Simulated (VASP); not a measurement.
ScF3:

```
Sc F
1.0
     4.01245    0.00000    0.00000
     0.00000    4.01245    0.00000
     0.00000    0.00000    4.01245
Sc F
1 3
Direct
  0.00000 0.00000 0.00000
  0.50000 0.00000 0.00000
  0.00000 0.50000 0.00000
  0.00000 0.00000 0.50000
```

- Program: VASP 6.6.1
- Task: relaxation of cell and atoms
- Functional: LDA
- Potentials or basis: VASP PAW LDA potentials, release 64 (Sc_sv, F)
- Cutoff: 600 eV
- k mesh: 6 × 6 × 6
- Occupations: fermi-dirac, width 0.01 eV
- Spin: no spin polarisation

At the start: pressure -2.4 GPa; volume 16.15 Å³/atom.

Problem. Where does the relaxation end?

Solution. Over 3 steps the energy falls by 3.0 meV/atom and the volume is 15.77 Å³/atom (-2.4 %); space group Pm-3m (No. 221, to 0.1 Å) before and after.

Step by step:
| step | energy change (eV) | largest force (eV/Å) | pressure (GPa) | volume (Å³) |
| --- | --- | --- | --- | --- |
| 1 | 0.0000 | 0.0000 | -2.44 | 64.60 |
| 2 | -0.0090 | 0.0000 | 1.27 | 62.33 |
| 3 | -0.0119 | 0.0000 | 0.00 | 63.07 |

Final structure:
```xyz
4
Lattice="3.9804 0.0000 0.0000 0.0000 3.9804 0.0000 0.0000 0.0000 3.9804" Properties=species:S:1:pos:R:3 pbc="T T T"
Sc    0.0000    0.0000    0.0000
F     1.9902    0.0000    0.0000
F     0.0000    1.9902    0.0000
F     0.0000    0.0000    1.9902
```

Time and hardware: the LDA cell relaxation behind this (4 atoms in its input) took 56 s of wall time on one MPI rank of Intel Xeon (Emerald Rapids). Command: `mpirun -np 1 vasp_std > vasp.out`. The host was shared, so the time is rough.
